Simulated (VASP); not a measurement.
# Si (Fd-3m) in VASP: notebook

Si is run at these levels: r2SCAN; tasks: single point, relaxation of cell and atoms.

All numbers are computed with VASP 6.6.1; they aren't measurements. Logs are shortened: lines on timing, memory, paths and dates and some standing lists are left out, and cuts for length are marked.

### 1 The cell of the first run

The structure is cubic, space group Fd-3m (No. 227). Conventional cell: a = 5.431 Å, b = 5.431 Å, c = 5.431 Å, α = 90.00°, β = 90.00°, γ = 90.00°. Si (site symmetry -43m) has 4 Si at 2.35 Å within 3.1 Å.

### 2 Single point, r2SCAN

Contents of POSCAR:

```
Si
1.0
    0.0000000000      2.7154705000      2.7154705000
    2.7154705000      0.0000000000      2.7154705000
    2.7154705000      2.7154705000      0.0000000000
Si
2
Direct
    0.0000000000      0.0000000000      0.0000000000
    0.2500000000      0.2500000000      0.2500000000
```

Contents of INCAR.step1:

```
SYSTEM = Si
PREC = Accurate ; ENCUT = 550
ISMEAR = 0 ; SIGMA = 0.1
LREAL = .FALSE. ; LASPH = .TRUE.
NELM = 120 ; NBANDS = 11
GGA = PE ; ALGO = Normal
EDIFF = 1E-5 ; LWAVE = .TRUE.
LCHARG = .FALSE. ; GGA_COMPAT = .FALSE.
```

Contents of INCAR.step2:

```
SYSTEM = Si
PREC = Accurate ; ENCUT = 550
EDIFF = 1E-6 ; ISMEAR = 0
SIGMA = 0.1 ; LREAL = .FALSE.
LASPH = .TRUE. ; NELM = 120
ALGO = Normal ; ISIF = 2
LWAVE = .FALSE. ; LCHARG = .FALSE.
METAGGA = R2SCAN ; LMIXTAU = .TRUE.
NBANDS = 11 ; ISTART = 1
GGA_COMPAT = .FALSE.
```

Contents of KPOINTS:

```
regular mesh
0
G
  6 6 6
  0 0 0
```

Potentials or basis: VASP PAW PBE potentials, release 64 (Si).

Command:

```sh
cat potpaw_PBE.64/Si/POTCAR > POTCAR
cp INCAR.step1 INCAR
mpirun -np 1 vasp_std > vasp.out
cp INCAR.step2 INCAR
mpirun -np 1 vasp_std > vasp.out
```

OUTCAR:

```text
SYSTEM = Si
   PREC = Accurate
   ENCUT = 550
   EDIFF = 1E-6
   ISMEAR = 0
   LREAL = .FALSE.
   LASPH = .TRUE.
   NELM = 120
   ISIF = 2
   METAGGA = R2SCAN
   ISTART = 1

 ion  position               nearest neighbor table
   1  0.000  0.000  0.000-   2 2.35   2 2.35   2 2.35   2 2.35
   2  0.250  0.250  0.250-   1 2.35   1 2.35   1 2.35   1 2.35

  LATTYP: Found a face centered cubic cell.
 ALAT       =     5.4309410000

  Lattice vectors:

 A1 = (   0.0000000000,   2.7154705000,   2.7154705000)
 A2 = (   2.7154705000,   0.0000000000,   2.7154705000)
 A3 = (   2.7154705000,   2.7154705000,   0.0000000000)

Analysis of symmetry for initial positions (statically):
=====================================================================
 Subroutine PRICEL returns:
 Original cell was already a primitive cell.

 Routine SETGRP: Setting up the symmetry group for a
 face centered cubic supercell.

 Subroutine GETGRP returns: Found 48 space group operations
 (whereof 24 operations were pure point group operations)
 out of a pool of 48 trial point group operations.

The static configuration has the point symmetry T_d .
 The point group associated with its full space group is O_h .

Analysis of symmetry for dynamics (positions and initial velocities):
=====================================================================
 Subroutine PRICEL returns:
 Original cell was already a primitive cell.

 Routine SETGRP: Setting up the symmetry group for a
 face centered cubic supercell.

 Subroutine GETGRP returns: Found 48 space group operations
 (whereof 24 operations were pure point group operations)
 out of a pool of 48 trial point group operations.

The dynamic configuration has the point symmetry T_d .
 The point group associated with its full space group is O_h .

 Subroutine INISYM returns: Found 48 space group operations
 (whereof 24 operations are pure point group operations),
 and found     1 'primitive' translations

----------------------------------------------------------------------------------------

                                     Primitive cell

  volume of cell :      40.0466

  direct lattice vectors                    reciprocal lattice vectors
     0.000000000  2.715470500  2.715470500    -0.184130154  0.184130154  0.184130154
     2.715470500  0.000000000  2.715470500     0.184130154 -0.184130154  0.184130154
     2.715470500  2.715470500  0.000000000     0.184130154  0.184130154 -0.184130154

  length of vectors
     3.840255209  3.840255209  3.840255209     0.318922781  0.318922781  0.318922781

  position of ions in fractional coordinates (direct lattice)
     0.000000000  0.000000000  0.000000000
     0.250000000  0.250000000  0.250000000

  ion indices of the primitive-cell ions
   primitive index   ion index
                 1           1
                 2           2

----------------------------------------------------------------------------------------

 KPOINTS: regular mesh

Automatic generation of k-mesh.
 Grid dimensions read from file:
 generate k-points for:    6    6    6

 Generating k-lattice:

  Cartesian coordinates                     Fractional coordinates (reciprocal lattice)
    -0.030688359  0.030688359  0.030688359     0.166666667  0.000000000  0.000000000
     0.030688359 -0.030688359  0.030688359     0.000000000  0.166666667  0.000000000
     0.030688359  0.030688359 -0.030688359     0.000000000  0.000000000  0.166666667

  Length of vectors
     0.053153797  0.053153797  0.053153797

  Shift w.r.t. Gamma in fractional coordinates (k-lattice)
     0.000000000  0.000000000  0.000000000

 Subroutine IBZKPT returns following result:
 ===========================================

 Found     16 irreducible k-points:

 Following reciprocal coordinates:
            Coordinates               Weight
  0.000000  0.000000  0.000000      1.000000
  0.166667  0.000000  0.000000      8.000000
  0.333333  0.000000  0.000000      8.000000
  0.500000  0.000000  0.000000      4.000000
  0.166667  0.166667  0.000000      6.000000
  0.333333  0.166667  0.000000     24.000000
[... 8 lines left out ...]
 -0.333333  0.333333  0.166667     24.000000
 -0.333333  0.500000  0.166667     12.000000
   k-points           NKPTS =     16   k-points in BZ     NKDIM =     16   number of bands    NBANDS=     11
   number of dos      NEDOS =    301   number of ions     NIONS =      2
   total plane-waves  NPLWV =  27000
   dimension x,y,z NGX =    30 NGY =   30 NGZ =   30
   dimension x,y,z NGXF=    60 NGYF=   60 NGZF=   60
   ions per type =               2
   NGX,Y,Z   is equivalent  to a cutoff of  12.99, 12.99, 12.99 a.u.
   NGXF,Y,Z  is equivalent  to a cutoff of  25.97, 25.97, 25.97 a.u.
 SYSTEM =  Si
   PREC   = accura    normal or accurate (medium, high low for compatibility)
   ISTART =      1    job   : 0-new  1-cont  2-samecut
   ICHARG =      0    charge: 1-file 2-atom 10-const
   ISPIN  =      1    spin polarized calculation?
   LNONCOLLINEAR =      F non collinear calculations
   LSORBIT =      F    spin-orbit coupling
   LASPH  =      T    aspherical Exc in radial PAW
   ENCUT  =  550.0 eV  40.42 Ry    6.36 a.u.   7.34  7.34  7.34*2*pi/ulx,y,z
   NELM   =    120;   NELMIN=  2; NELMDL=  0     # of ELM steps
   EDIFF  = 0.1E-05   stopping-criterion for ELM
   LREAL  =      F    real-space projection
   EDIFFG = 0.1E-04   stopping-criterion for IOM
   NSW    =      0    number of steps for IOM
   IBRION =     -1    ionic relax: 0-MD 1-quasi-New 2-CG
   NFREE  =      0    steps in history (QN), initial steepest desc. (CG)
   ISIF   =      2    stress and relaxation
   ISYM   =      2    0-nonsym 1-usesym 2-fastsym
   POTIM  = 0.5000    time-step for ionic-motion
   TEBEG  =    0.0;   TEEND  =   0.0 temperature during run
   PSTRESS=    0.0 pullay stress
   NELECT =       8.0000    total number of electrons
   NUPDOWN=      -1.0000    fix difference up-down
   EMIN   =  10.00;   EMAX   =-10.00  energy-range for DOS
   EFERMI =   0.00;   METHOD = LEGACY
   ISMEAR =     0;   SIGMA  =   0.10  broadening in eV -4-tet -1-fermi 0-gaus
   EFERMI_NEDOS =   21; number of points for ismear=-14 and -15
   IALGO  =     38    algorithm
   IMIX   =      4    mixing-type and parameters
     AMIX     =   0.40;   BMIX     =  1.00
     AMIX_MAG =   1.60;   BMIX_MAG =  1.00
  volume/ion in A,a.u.               =      20.02       135.12
  Fermi-wavevector in a.u.,A,eV,Ry     =   0.957010  1.808486 12.461139  0.915868
  Thomas-Fermi vector in A             =   2.085989
   LORBIT       =      0    0 simple, 1 ext, 2 COOP (PROOUT), +10 PAW based schemes
   METAGGA = R2SCAN    functional components
   LHFCALC =     F    Hartree Fock is set to
   AEXX    =    0.0000 exact exchange contribution
   IVDW    =     0    specifies the selected vdW correction
   LEPSILON=     F    determine dielectric tensor
   LRPA    =     F    only Hartree local field effects (RPA)
 non-spin polarized calculation
 Gauss-broadening in eV      SIGMA  =   0.10
  energy-cutoff  :      550.00
  volume of cell :       40.05
 maximum number of plane-waves:      1211
 NGX is ok and might be reduce to    30

 number of electron       8.0000000 magnetization

 Free energy of the ion-electron system (eV)
  ---------------------------------------------------
  ext. energy  EPLUGINS =         0.00000000
  ---------------------------------------------------
  free energy    TOTEN  =       -17.52844253 eV

  energy without entropy =      -17.52844253  energy(sigma->0) =      -17.52844253

 E-fermi :   6.1676     XC(G=0):  -9.8507

 val. band max:        5.7428994575   @ k =   0.0000   0.0000   0.0000
 cond. band min:       6.6609807544   @ k =   0.5000   0.5000   0.0000
 fundamental gap:      0.9180812969
 Fermi energy:         6.1675715697

 k-point     1 :       0.0000    0.0000    0.0000
  band No.  band energies     occupation
      1      -6.7825      2.00000
      2       5.7429      2.00000
      3       5.7429      2.00000
      4       5.7429      2.00000
      5       8.4997      0.00000
      6       8.4997      0.00000
      7       8.4997      0.00000
      8       9.7320      0.00000
      9      13.8657      0.00000
     10      13.8657      0.00000
     11      14.4403      0.00000

 k-point     2 :       0.1667    0.0000    0.0000
  band No.  band energies     occupation
      1      -6.4023      2.00000
      2       3.2915      2.00000
      3       5.2666      2.00000
      4       5.2666      2.00000
      5       8.4156      0.00000
      6       9.1864      0.00000
      7       9.1864      0.00000
      8      11.7875      0.00000
      9      13.2357      0.00000
     10      13.2357      0.00000
     11      15.5702      0.00000

 k-point     3 :       0.3333    0.0000    0.0000
  band No.  band energies     occupation
      1      -5.3336      2.00000
      2       0.1939      2.00000
      3       4.6814      2.00000
      4       4.6815      2.00000
      5       7.8514      0.00000
      6       9.5031      0.00000
      7       9.5031      0.00000
      8      14.2128      0.00000
      9      14.2128      0.00000
     10      14.2369      0.00000
     11      15.6193      0.00000
[... 155 lines left out ...]
 k-point    15 :      -0.3333    0.3333    0.1667
  band No.  band energies     occupation
      1      -3.3345      2.00000
      2      -1.3893      2.00000
      3       1.5623      2.00000
      4       2.8483      2.00000
      5       9.3862      0.00000
      6       9.6383      0.00000
      7      12.2836      0.00000
      8      12.7597      0.00000
      9      13.8304      0.00000
     10      17.5685      0.00000
     11      18.5009      0.00000

 k-point    16 :      -0.3333    0.5000    0.1667
  band No.  band energies     occupation
      1      -2.2888      2.00000
      2      -2.2888      2.00000
      3       1.9302      2.00000
      4       1.9302      2.00000
      5       8.7702      0.00000
      6       8.7702      0.00000
      7      13.0043      0.00000
      8      13.0043      0.00000
      9      17.0267      0.00000
     10      17.0267      0.00000
     11      19.5444      0.00000

------------------------ aborting loop because EDIFF is reached ----------------------------------------

  FORCE on cell =-STRESS in cart. coord.  units (eV):
  Direction    XX          YY          ZZ          XY          YZ          ZX
  --------------------------------------------------------------------------------------
  -------------------------------------------------------------------------------------
  Total        0.1375566      0.1375566      0.1375566      0.0000000      0.0000000      0.0000000
  in kB        5.5033453      5.5033453      5.5033453      0.0000000      0.0000000      0.0000000
  external PRESSURE =       5.5033453 kB  Pullay stress =       0.0000000 kB

 VOLUME and BASIS-vectors are now :
 -----------------------------------------------------------------------------
  energy-cutoff  :      550.00
  volume of cell :       40.05
      direct lattice vectors                 reciprocal lattice vectors
     0.000000000  2.715470500  2.715470500    -0.184130154  0.184130154  0.184130154
     2.715470500  0.000000000  2.715470500     0.184130154 -0.184130154  0.184130154
     2.715470500  2.715470500  0.000000000     0.184130154  0.184130154 -0.184130154

 POSITION                                       TOTAL-FORCE (eV/Angst)
 -----------------------------------------------------------------------------------
      0.00000      0.00000      0.00000         0.000000      0.000000      0.000000
      1.35774      1.35774      1.35774        -0.000000     -0.000000     -0.000000
 -----------------------------------------------------------------------------------
    total drift:                               -0.000000     -0.000000     -0.000000

  FREE ENERGIE OF THE ION-ELECTRON SYSTEM (eV)
  ---------------------------------------------------
  free  energy   TOTEN  =       -17.5284425347 eV

  energy  without entropy=      -17.5284425347  energy(sigma->0) =      -17.52844253
```

Wall time 35 s (1 thread of Intel Xeon 8481C, shared host); peak memory 0.16 GiB.

What came out:

```
Free energy            : -17.5284 eV
Pressure               : 0.6 GPa
Band gap on the k mesh : 0.92 eV (least direct gap 2.76 eV)
```

Levels at points of the mesh, in eV from the valence-band top:
| k point | band 2 | band 3 | band 4 | band 5 | band 6 | band 7 |
| --- | --- | --- | --- | --- | --- | --- |
| (0.00, 0.00, 0.00) | 0.00 | 0.00 | 0.00 | 2.76 | 2.76 | 2.76 |
| (0.50, 0.00, 0.00) | -7.27 | -1.27 | -1.27 | 1.88 | 3.59 | 3.59 |
| (0.50, 0.50, 0.00) | -8.16 | -3.01 | -3.01 | 0.92 | 0.92 | 10.88 |

Caveat: the PAW data sets were made with another functional, which shifts forces and pressure a little. r2SCAN opens gaps a little over a GGA but as a rule still falls short of measured ones.

### 3 Relaxation of cell and atoms, r2SCAN

POSCAR is that of step 2.

Contents of INCAR.step1:

```
PREC = Accurate
ENCUT = 550
ISMEAR = 0
SIGMA = 0.02
LREAL = False
LASPH = True
NELM = 120
GGA = PE
ALGO = Normal
EDIFF = 1E-5
LWAVE = True
LCHARG = False
GGA_COMPAT = False
IBRION = 2
ISIF = 3
EDIFFG = -0.005
NELMIN = 4
NSW = 100
```

Contents of INCAR.step2:

```
PREC = Accurate
ENCUT = 550
EDIFF = 1E-7
ISMEAR = 0
SIGMA = 0.02
LREAL = False
LASPH = True
NELM = 120
ALGO = Normal
ISIF = 3
LWAVE = False
LCHARG = False
METAGGA = R2SCAN
LMIXTAU = True
IBRION = 2
NSW = 100
EDIFFG = -0.002
ISTART = 1
GGA_COMPAT = False
NELMIN = 4
```

Contents of KPOINTS:

```
Automatic mesh
0
Gamma
  10 10 10
```

Potentials or basis: VASP PAW PBE potentials, release 64 (Si).

Command:

```sh
cat potpaw_PBE.64/Si/POTCAR > POTCAR
cp INCAR.step1 INCAR
mpirun -np 1 vasp_std > vasp.out
cp INCAR.step2 INCAR
mpirun -np 1 vasp_std > vasp.out
```

It took 3.2 min on 1 thread of Intel Xeon 8481C, shared host; peak memory 0.17 GiB.

Results (log left out):

```
Free energy                           : -17.5497 eV
Relaxed volume                        : 20.12 Å³/atom
Relaxed cell                          : a = 3.846 Å, b = 3.846 Å, c = 3.846 Å, α = 60.00°, β = 60.00°, γ = 60.00°
Space group after relaxing (to 0.1 Å) : Fd-3m (No. 227)
Energy gained by relaxing             : 0.1 meV/atom
Ionic steps                           : 3
Pressure after relaxing               : 0.0 GPa
Band gap on the k mesh                : 0.79 eV (least direct gap 2.76 eV)
```

Step by step:
```
step  energy change (eV)  largest force (eV/Å)  pressure (GPa)  volume (Å³)
   1              0.0000                0.0000            0.48        40.05
   2             -0.0001                0.0000           -0.37        40.40
   3             -0.0003                0.0000            0.01        40.24
```

Final structure:
```xyz
2
Lattice="0.0000 2.7199 2.7199 2.7199 0.0000 2.7199 2.7199 2.7199 0.0000" Properties=species:S:1:pos:R:3 pbc="T T T"
Si    2.7199    2.7199    0.0000
Si    1.3599    1.3599    1.3599
```

Levels at points of the mesh, in eV from the valence-band top:
| k point | band 2 | band 3 | band 4 | band 5 | band 6 | band 7 |
| --- | --- | --- | --- | --- | --- | --- |
| (0.00, 0.00, 0.00) | 0.00 | 0.00 | 0.00 | 2.76 | 2.76 | 2.76 |
| (0.50, 0.00, 0.00) | -7.24 | -1.27 | -1.27 | 1.87 | 3.59 | 3.59 |
| (0.50, 0.50, 0.00) | -8.14 | -3.00 | -3.00 | 0.93 | 0.93 | 10.84 |

Caveat: the PAW data sets were made with another functional, which shifts forces and pressure a little. A k mesh can miss the band edges.
